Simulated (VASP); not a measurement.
Crystal: Cs2Ru.

```
CELL_PARAMETERS angstrom
0.00000 4.71453 4.71453
4.71453 0.00000 4.71453
4.71453 4.71453 0.00000
ATOMIC_POSITIONS crystal
Cs 0.62500 0.62500 0.62500
Cs 0.12500 0.62500 0.62500
Cs 0.62500 0.62500 0.12500
Cs 0.62500 0.12500 0.62500
Ru 0.00000 0.00000 0.00000
Ru 0.25000 0.25000 0.25000
```

```yaml
Program: VASP 6.6.1
Task: relaxation of cell and atoms
Functional: PBE
Potentials_or_basis: VASP PAW PBE potentials, release 64 (Cs_sv, Ru_pv)
Cutoff: 600 eV
k_mesh: 8 × 8 × 8
Occupations: gaussian, width 0.1 eV
Spin: no spin polarisation
```

At the start: pressure 2.3 GPa; volume 34.93 Å³/atom.

How do energy, volume and symmetry change on relaxing?

Over 4 steps the energy falls by 33.3 meV/atom and the volume is 40.34 Å³/atom (+15.5 %); space group Fd-3m (No. 227, to 0.1 Å) before and after.

Step by step:
```
step  energy change (eV)  largest force (eV/Å)  pressure (GPa)  volume (Å³)
   1              0.0000                0.0000            2.35       209.58
   2             -0.1545                0.0000            0.91       225.48
   3             -0.1958                0.0000            0.24       237.34
   4             -0.2000                0.0000            0.04       242.07
```

Final structure:
```
CELL_PARAMETERS angstrom
0.00000 4.94653 4.94653
4.94653 0.00000 4.94653
4.94653 4.94653 0.00000
ATOMIC_POSITIONS crystal
Cs 0.62500 0.62500 0.62500
Cs 0.12500 0.62500 0.62500
Cs 0.62500 0.62500 0.12500
Cs 0.62500 0.12500 0.62500
Ru 0.00000 0.00000 0.00000
Ru 0.25000 0.25000 0.25000
```

Caveat: the volume moved by over 15 % at a fixed basis, so the end points are rough.

Cost: the PBE cell relaxation behind this (6 atoms in its input) took 20 min of wall time on one MPI rank of Intel Xeon 6975P-C (Granite Rapids). The command was `mpirun -np 1 vasp_std > vasp.out`. The host was shared, so the time is rough.
